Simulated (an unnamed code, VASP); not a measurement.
Two plane-wave programs on P

```
P
1.0
     3.43655    0.00000    0.00000
    -1.71827    2.97614    0.00000
     0.00000    0.00000    4.28066
P
3
Direct
  0.33330 0.00000 0.33333
  0.00000 0.33330 0.66667
  0.66670 0.66670 0.00000
```

Alike in both runs: functional PBE; k mesh 6 × 6 × 4; occupations gaussian, width 0.1 eV; no spin polarisation.

The unnamed code relaxed the structure, and its values are those at the end. VASP's run is a single point on that final structure, the one shown.

```csv
,VASP,unnamed code
version,VASP 6.6.1,unnamed code
potentials or method,"VASP PAW PBE potentials, release 64 (P)","scalar-relativistic, plane waves, PAW"
plane-wave cutoff (eV),520,420
valence electrons in the cell,15,15
```

```tsv
	VASP	unnamed code	unnamed code less VASP
gap on the k mesh at the Fermi level (eV)	none	none	-
pressure (GPa)	-0.2	0.0	+0.28
```

A gap of «none» marks a metal or a gap that the smearing closes.

The k mesh is coarse, so the values compare programs but aren't converged.
